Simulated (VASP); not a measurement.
**CsCmO2: single point with PBE**

CsCmO2:

```
CELL_PARAMETERS angstrom
1.87199 1.08079 6.79604
-1.87199 1.08079 6.79604
0.00000 -2.16159 6.79604
ATOMIC_POSITIONS crystal
Cs 0.50000 0.50000 0.50000
Cm 0.00000 0.00000 0.00000
O 0.26670 0.26670 0.26670
O 0.73330 0.73330 0.73330
```

| Item | Value |
| --- | --- |
| Program | VASP 6.6.1 |
| Task | single point |
| Functional | PBE |
| Potentials or basis | VASP PAW PBE potentials, release 64 (Cs_sv, Cm, O) |
| Cutoff | 520 eV |
| k mesh | 6 × 6 × 6 |
| Occupations | gaussian, width 0.05 eV |
| Spin | collinear spin |
| Starting moments | [0.0, 7.0, 0.0, 0.0] μB |

```yaml
Pressure: -4.4 GPa
Largest_force: 2.102 eV/Å
Band_gap_on_the_k_mesh: 1.69 eV (least direct gap 1.97 eV)
Net_moment: 7.00 μB per cell
Site_moments: Cs +0.01; Cm +6.72; O -0.01 μB
Valence_electrons_inside_the_program's_atomic_spheres: Cs 6.63; Cm 16.02; O 4.92
```

Forces on the atoms (eV/Å):
```
Cs   0.000  0.000  0.000
Cm   0.000  0.000  0.000
O    0.000  0.000  2.102
O    0.000  0.000 -2.102
```

Stress tensor (GPa, compression positive):
```
-5.35  0.00  0.00
 0.00 -5.35  0.00
 0.00  0.00 -2.57
```

Levels at points of the mesh, in eV from the valence-band top:
Spin up:
```
           k point  band 19  band 20  band 21  band 22  band 23  band 24  band 25  band 26  band 27  band 28
(0.00, 0.00, 0.00)    -1.42    -1.22    -0.04    -0.04     0.00     2.10     3.89     4.04     4.04     4.39
(0.50, 0.00, 0.00)    -1.39    -1.38    -1.37    -0.60    -0.49     2.54     3.48     5.13     6.18     6.46
(0.50, 0.50, 0.00)    -1.38    -1.37    -1.11    -0.33    -0.29     1.69     4.22     5.10     5.92     6.36
(0.50, 0.50, 0.50)    -1.43    -1.22    -0.27    -0.14    -0.14     3.49     4.04     4.07     4.22     4.22
```
Spin down:
| k point | band 12 | band 13 | band 14 | band 15 | band 16 | band 17 | band 18 | band 19 | band 20 | band 21 |
| --- | --- | --- | --- | --- | --- | --- | --- | --- | --- | --- |
| (0.00, 0.00, 0.00) | -2.35 | -2.35 | -1.48 | -1.48 | -1.27 | 2.08 | 2.50 | 2.50 | 2.64 | 2.81 |
| (0.50, 0.00, 0.00) | -1.96 | -1.94 | -1.82 | -1.62 | -1.60 | 2.23 | 2.30 | 2.39 | 2.46 | 2.56 |
| (0.50, 0.50, 0.00) | -2.31 | -2.26 | -1.34 | -1.23 | -1.22 | 2.24 | 2.31 | 2.32 | 2.48 | 2.53 |
| (0.50, 0.50, 0.50) | -2.24 | -2.24 | -1.86 | -1.62 | -1.62 | 2.01 | 2.48 | 2.48 | 2.81 | 2.94 |

It took 7.8 min on 1 thread of AMD EPYC 9R45 96-Core Processor (Zen 5) (shared host), peak memory 0.59 GiB.

Caveat: the magnetic or orbital state may not be the lowest; the cell stands under tension; spin-orbit coupling is left out, which moves the levels of the heavy elements; forces of over 1 eV/Å act on the atoms, so gaps and moduli don't describe the material at rest. A k mesh can miss the band edges.
